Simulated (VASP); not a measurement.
SrVO3:

```
CELL_PARAMETERS angstrom
3.99714 0.00000 0.00000
0.00000 3.99714 0.00000
0.00000 0.00000 3.99714
ATOMIC_POSITIONS crystal
O 0.50000 0.50000 0.00000
O 0.00000 0.50000 0.50000
O 0.50000 0.00000 0.50000
V 0.50000 0.50000 0.50000
Sr 0.00000 0.00000 0.00000
```

- Program: VASP 6.6.1
- Task: relaxation of cell and atoms
- Functional: PBEsol
- Potentials or basis: VASP PAW PBE potentials, release 64 (O, V_sv, Sr_sv)
- Cutoff: 600 eV
- k mesh: 5 × 5 × 5
- Occupations: fermi-dirac, width 0.1 eV
- Spin: no spin polarisation

At the start: pressure -20.2 GPa; volume 12.77 Å³/atom.

Problem. How do energy, volume and symmetry change on relaxing?

Solution. Over 6 steps the energy falls by 118.9 meV/atom and the volume is 11.12 Å³/atom (-13.0 %); space group Pm-3m (No. 221, to 0.1 Å) before and after.

The path:
```tsv
step	energy change (eV)	largest force (eV/Å)	pressure (GPa)	volume (Å³)
1	0.0000	0.0000	-20.20	63.86
2	-0.1895	0.0000	26.10	50.11
3	-0.5946	0.0000	-0.37	55.68
4	-0.5947	0.0000	0.19	55.52
5	-0.5947	0.0000	-0.16	55.62
6	-0.5947	0.0000	0.00	55.58
```

Final structure:
```xyz
5
Lattice="3.8162 0.0000 0.0000 0.0000 3.8162 0.0000 0.0000 0.0000 3.8162" Properties=species:S:1:pos:R:3 pbc="T T T"
O     1.9081    1.9081    0.0000
O     0.0000    1.9081    1.9081
O     1.9081    0.0000    1.9081
V     1.9081    1.9081    1.9081
Sr    0.0000    0.0000    0.0000
```

Caveat: the PAW data sets were made with another functional, which shifts forces and pressure a little; an odd number of electrons without spin polarisation forces a metal; a magnetic or distorted state may lie lower; the run has no spin polarisation.

The PBEsol cell relaxation behind this (5 atoms in its input) took 2.6 min of wall time on one MPI rank of Intel Xeon 8259CL. Launch command: `mpirun -np 1 vasp_std > vasp.out`. The host was shared with other jobs, which can slow a run.
